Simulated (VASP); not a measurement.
# TiMoSe3 (P4/mmm) in VASP: single point with PBE

Aim: the single point of TiMoSe3 with PBE.

Everything below comes from runs of VASP 6.6.1. Logs are shortened: lines on timing, memory, paths and dates and some standing lists are left out, and cuts for length are marked.

## (1) The cell of the first run

It takes space group P4/mmm (No. 123, tetragonal). Conventional cell: a = 3.638 Å, b = 3.638 Å, c = 9.650 Å, α = 90.00°, β = 90.00°, γ = 90.00°. Ti (site symmetry 4/mmm) has 6 Se at 2.50 to 2.57 Å within 3.3 Å. Within 3.1 Å of Mo (site symmetry 4/mmm) lie 2 Se at 2.32 Å. Within 3.1 Å of Se (site symmetry 4mm) lie 1 Mo at 2.32 Å and 1 Ti at 2.50 Å. Within 3.4 Å of Se (site symmetry 4/mmm) lie 4 Ti at 2.57 Å.

The cell was generated, and may not be a known phase.

## (2) Single point, PBE, collinear spin

Contents of INCAR:

```
SYSTEM = TiMoSe3
PREC = Accurate
ENCUT = 500
EDIFF = 1E-6
ISMEAR = 0
SIGMA = 0.15
LREAL = .False.
LASPH = .True.
NELM = 200
ALGO = Normal
ISIF = 2
LWAVE = .False.
LCHARG = .False.
ISPIN = 2
MAGMOM = 1 1 0 0 0
LORBIT = 11
LMAXMIX = 4
GGA = PE
NBANDS = 34
GGA_COMPAT = .False.
```

Contents of KPOINTS:

```
Automatic mesh
0
Gamma
  3 3 2
  0 0 0
```

Contents of POSCAR:

```
TiMoSe3
1.0
    3.6380260192      0.0000000000      0.0000000000
    0.0000000000      3.6380260192      0.0000000000
    0.0000000000      0.0000000000      9.6502930171
Ti Mo Se
1 1 3
Direct
    0.5000000000      0.5000000000      0.5000000000
    0.5000000000      0.5000000000      0.0000000000
    0.5000000000      0.5000000000      0.7593269609
    0.5000000000      0.5000000000      0.2406730391
    0.0000000000      0.0000000000      0.5000000000
```

Potentials or basis: VASP PAW PBE potentials, release 64 (Ti_sv, Mo_sv, Se).

Command:

```
$ cat potpaw_PBE.64/Ti_sv/POTCAR potpaw_PBE.64/Mo_sv/POTCAR potpaw_PBE.64/Se/POTCAR > POTCAR
$ mpirun -np 1 vasp_std > vasp.out
```

OUTCAR:

```text
SYSTEM = TiMoSe3
   PREC = Accurate
   ENCUT = 500
   EDIFF = 1E-6
   ISMEAR = 0
   LREAL = .False.
   LASPH = .True.
   NELM = 200
   ISIF = 2
   ISPIN = 2
   LORBIT = 11
   GGA = PE

 ion  position               nearest neighbor table
   1  0.500  0.500  0.500-   3 2.50   4 2.50   5 2.57   5 2.57   5 2.57   5 2.57
   2  0.500  0.500  0.000-   3 2.32   4 2.32
   3  0.500  0.500  0.759-   2 2.32   1 2.50
   4  0.500  0.500  0.241-   2 2.32   1 2.50
   5  0.000  0.000  0.500-   1 2.57   1 2.57   1 2.57   1 2.57

  LATTYP: Found a simple tetragonal cell.
 ALAT       =     3.6380260192
 C/A-ratio  =     2.6526179214

  Lattice vectors:

 A1 = (   3.6380260192,   0.0000000000,   0.0000000000)
 A2 = (   0.0000000000,   3.6380260192,   0.0000000000)
 A3 = (   0.0000000000,   0.0000000000,   9.6502930171)

Analysis of symmetry for initial positions (statically):
=====================================================================
 Subroutine PRICEL returns:
 Original cell was already a primitive cell.

 Routine SETGRP: Setting up the symmetry group for a
 simple tetragonal supercell.

 Subroutine GETGRP returns: Found 16 space group operations
 (whereof 16 operations were pure point group operations)
 out of a pool of 16 trial point group operations.

The static configuration has the point symmetry D_4h.

Analysis of symmetry for dynamics (positions and initial velocities):
=====================================================================
 Subroutine PRICEL returns:
 Original cell was already a primitive cell.

 Routine SETGRP: Setting up the symmetry group for a
 simple tetragonal supercell.

 Subroutine GETGRP returns: Found 16 space group operations
 (whereof 16 operations were pure point group operations)
 out of a pool of 16 trial point group operations.

The dynamic configuration has the point symmetry D_4h.

Analysis of structural, dynamic, and magnetic symmetry:
=====================================================================
 Subroutine PRICEL returns:
 Original cell was already a primitive cell.

 Routine SETGRP: Setting up the symmetry group for a
 simple tetragonal supercell.

 Subroutine GETGRP returns: Found 16 space group operations
 (whereof 16 operations were pure point group operations)
 out of a pool of 16 trial point group operations.

The overall configuration has the point symmetry D_4h.

 Subroutine INISYM returns: Found 16 space group operations
 (whereof 16 operations are pure point group operations),
 and found     1 'primitive' translations

----------------------------------------------------------------------------------------

                                     Primitive cell

  volume of cell :     127.7239

  direct lattice vectors                    reciprocal lattice vectors
     3.638026019  0.000000000  0.000000000     0.274874340  0.000000000  0.000000000
     0.000000000  3.638026019  0.000000000     0.000000000  0.274874340  0.000000000
     0.000000000  0.000000000  9.650293017     0.000000000  0.000000000  0.103623797

  length of vectors
     3.638026019  3.638026019  9.650293017     0.274874340  0.274874340  0.103623797

  position of ions in fractional coordinates (direct lattice)
     0.500000000  0.500000000  0.500000000
     0.500000000  0.500000000  0.000000000
     0.500000000  0.500000000  0.759326961
     0.500000000  0.500000000  0.240673039
     0.000000000  0.000000000  0.500000000

  ion indices of the primitive-cell ions
   primitive index   ion index
                 1           1
                 2           2
                 3           3
                 4           4
                 5           5

----------------------------------------------------------------------------------------

 KPOINTS: Automatic mesh

Automatic generation of k-mesh.
 Grid dimensions read from file:
 generate k-points for:    3    3    2

 Generating k-lattice:

  Cartesian coordinates                     Fractional coordinates (reciprocal lattice)
     0.091624780  0.000000000  0.000000000     0.333333333  0.000000000  0.000000000
     0.000000000  0.091624780  0.000000000     0.000000000  0.333333333  0.000000000
     0.000000000  0.000000000  0.051811898     0.000000000  0.000000000  0.500000000

  Length of vectors
     0.091624780  0.091624780  0.051811898

  Shift w.r.t. Gamma in fractional coordinates (k-lattice)
     0.000000000  0.000000000  0.000000000

 Subroutine IBZKPT returns following result:
 ===========================================

 Found      6 irreducible k-points:

 Following reciprocal coordinates:
            Coordinates               Weight
  0.000000  0.000000  0.000000      1.000000
  0.333333  0.000000  0.000000      4.000000
  0.333333  0.333333  0.000000      4.000000
  0.000000  0.000000  0.500000      1.000000
  0.333333  0.000000  0.500000      4.000000
  0.333333  0.333333  0.500000      4.000000
   k-points           NKPTS =      6   k-points in BZ     NKDIM =      6   number of bands    NBANDS=     34
   number of dos      NEDOS =    301   number of ions     NIONS =      5
   total plane-waves  NPLWV =  54880
   dimension x,y,z NGX =    28 NGY =   28 NGZ =   70
   dimension x,y,z NGXF=    56 NGYF=   56 NGZF=  140
   ions per type =               1   1   3
   NGX,Y,Z   is equivalent  to a cutoff of  12.80, 12.80, 12.06 a.u.
   NGXF,Y,Z  is equivalent  to a cutoff of  25.59, 25.59, 24.12 a.u.
 SYSTEM =  TiMoSe3
   PREC   = accura    normal or accurate (medium, high low for compatibility)
   ISTART =      0    job   : 0-new  1-cont  2-samecut
   ICHARG =      2    charge: 1-file 2-atom 10-const
   ISPIN  =      2    spin polarized calculation?
   LNONCOLLINEAR =      F non collinear calculations
   LSORBIT =      F    spin-orbit coupling
   LASPH  =      T    aspherical Exc in radial PAW
   ENCUT  =  500.0 eV  36.75 Ry    6.06 a.u.   6.63  6.63 17.59*2*pi/ulx,y,z
   NELM   =    200;   NELMIN=  2; NELMDL= -5     # of ELM steps
   EDIFF  = 0.1E-05   stopping-criterion for ELM
   LREAL  =      F    real-space projection
   EDIFFG = 0.1E-04   stopping-criterion for IOM
   NSW    =      0    number of steps for IOM
   IBRION =     -1    ionic relax: 0-MD 1-quasi-New 2-CG
   NFREE  =      0    steps in history (QN), initial steepest desc. (CG)
   ISIF   =      2    stress and relaxation
   ISYM   =      2    0-nonsym 1-usesym 2-fastsym
   POTIM  = 0.5000    time-step for ionic-motion
   TEBEG  =    0.0;   TEEND  =   0.0 temperature during run
   PSTRESS=    0.0 pullay stress
   NELECT =      44.0000    total number of electrons
   NUPDOWN=      -1.0000    fix difference up-down
   EMIN   =  10.00;   EMAX   =-10.00  energy-range for DOS
   EFERMI =   0.00;   METHOD = LEGACY
   ISMEAR =     0;   SIGMA  =   0.15  broadening in eV -4-tet -1-fermi 0-gaus
   EFERMI_NEDOS =   21; number of points for ismear=-14 and -15
   IALGO  =     38    algorithm
   IMIX   =      4    mixing-type and parameters
     AMIX     =   0.40;   BMIX     =  1.00
     AMIX_MAG =   1.60;   BMIX_MAG =  1.00
  volume/ion in A,a.u.               =      25.54       172.38
  Fermi-wavevector in a.u.,A,eV,Ry     =   1.147629  2.168705 17.919599  1.317053
  Thomas-Fermi vector in A             =   2.284308
   LORBIT       =     11    0 simple, 1 ext, 2 COOP (PROOUT), +10 PAW based schemes
   GGA     = PE    functional components
   LHFCALC =     F    Hartree Fock is set to
   AEXX    =    0.0000 exact exchange contribution
   IVDW    =     0    specifies the selected vdW correction
   LEPSILON=     F    determine dielectric tensor
   LRPA    =     F    only Hartree local field effects (RPA)
 spin polarized calculation
 Gauss-broadening in eV      SIGMA  =   0.15
  energy-cutoff  :      500.00
  volume of cell :      127.72
 maximum number of plane-waves:      3268
 NGX is ok and might be reduce to    28

 number of electron      44.0000001 magnetization       1.1004560

 Free energy of the ion-electron system (eV)
  ---------------------------------------------------
  ext. energy  EPLUGINS =         0.00000000
  ---------------------------------------------------
  free energy    TOTEN  =       -28.72123432 eV

  energy without entropy =      -28.67774977  energy(sigma->0) =      -28.69949205

 E-fermi :   4.0760     XC(G=0):  -9.4262

 val. band max:        4.0590080644   @ k =   0.3333   0.0000   0.0000
 cond. band min:       4.1064965803   @ k =   0.3333   0.0000   0.0000
 fundamental gap:      0.0474885159
 Fermi energy:         4.0760190893

 spin component 1

 k-point     1 :       0.0000    0.0000    0.0000
  band No.  band energies     occupation
      1     -57.4635      1.00000
      2     -53.8685      1.00000
      3     -31.7472      1.00000
      4     -31.4769      1.00000
      5     -31.4769      1.00000
      6     -30.1665      1.00000
[... 211 lines left out ...]
     33      10.2598      0.00000
     34      10.7666      0.00000
 Fermi energy:         4.0760190893

 spin component 2

 k-point     1 :       0.0000    0.0000    0.0000
  band No.  band energies     occupation
      1     -56.9176      1.00000
      2     -53.5299      1.00000
      3     -31.4013      1.00000
      4     -30.7472      1.00000
      5     -30.7472      1.00000
      6     -29.8352      1.00000
[... 211 lines left out ...]
     33      10.3043      0.00000
     34      10.9108      0.00000

------------------------ aborting loop because EDIFF is reached ----------------------------------------

  FORCE on cell =-STRESS in cart. coord.  units (eV):
  Direction    XX          YY          ZZ          XY          YZ          ZX
  --------------------------------------------------------------------------------------
  -------------------------------------------------------------------------------------
  Total       -1.2004501     -1.2004501     -0.2474685      0.0000000      0.0000000      0.0000000
  in kB      -15.0585305    -15.0585305     -3.1042620      0.0000000      0.0000000      0.0000000
  external PRESSURE =     -11.0737743 kB  Pullay stress =       0.0000000 kB

 VOLUME and BASIS-vectors are now :
 -----------------------------------------------------------------------------
  energy-cutoff  :      500.00
  volume of cell :      127.72
      direct lattice vectors                 reciprocal lattice vectors
     3.638026019  0.000000000  0.000000000     0.274874340  0.000000000  0.000000000
     0.000000000  3.638026019  0.000000000     0.000000000  0.274874340  0.000000000
     0.000000000  0.000000000  9.650293017     0.000000000  0.000000000  0.103623797

 POSITION                                       TOTAL-FORCE (eV/Angst)
 -----------------------------------------------------------------------------------
      1.81901      1.81901      4.82515         0.000000      0.000000      0.000000
      1.81901      1.81901      0.00000         0.000000      0.000000      0.000000
      1.81901      1.81901      7.32773        -0.000000     -0.000000      0.165124
      1.81901      1.81901      2.32257         0.000000      0.000000     -0.165124
      0.00000      0.00000      4.82515         0.000000      0.000000      0.000000
 -----------------------------------------------------------------------------------
    total drift:                                0.000000      0.000000      0.000000

  FREE ENERGIE OF THE ION-ELECTRON SYSTEM (eV)
  ---------------------------------------------------
  free  energy   TOTEN  =       -28.7212343179 eV

  energy  without entropy=      -28.6777497730  energy(sigma->0) =      -28.69949205

 total charge

# of ion       s       p       d       tot
------------------------------------------
    1        2.154   6.132   1.915  10.201
    2        2.242   6.101   3.826  12.169
    3        1.467   2.368   0.035   3.869
    4        1.467   2.368   0.035   3.869
    5        1.442   2.425   0.040   3.907
--------------------------------------------------
tot          8.771  19.393   5.851  34.015

 magnetization (x)

# of ion       s       p       d       tot
------------------------------------------
    1        0.003   0.003   0.341   0.347
    2        0.005   0.010   0.816   0.830
    3       -0.003  -0.070   0.004  -0.069
    4       -0.003  -0.070   0.004  -0.069
    5       -0.003  -0.052   0.006  -0.049
--------------------------------------------------
tot         -0.002  -0.179   1.170   0.990
```

Run time: 86 s. Hardware: 1 thread of Intel Xeon 8481C, shared host; peak memory 0.27 GiB.

Results:

- Free energy: -28.7212 eV
- Pressure: -1.1 GPa
- Largest force: 0.165 eV/Å
- Net moment: 1.10 μB per cell
- Site moments: Ti +0.35; Mo +0.83; Se -0.07, -0.05 (each value once) μB
- Valence electrons inside the program's atomic spheres: Ti 10.20; Mo 12.17; Se 3.87, 3.91 (each value once)

Forces in eV/Å, atoms in the order of the input:
```
Ti   0.000  0.000  0.000
Mo   0.000  0.000  0.000
Se   0.000  0.000  0.165
Se   0.000  0.000 -0.165
Se   0.000  0.000  0.000
```

Caveat: the k points lie up to 0.58 Å⁻¹ apart.
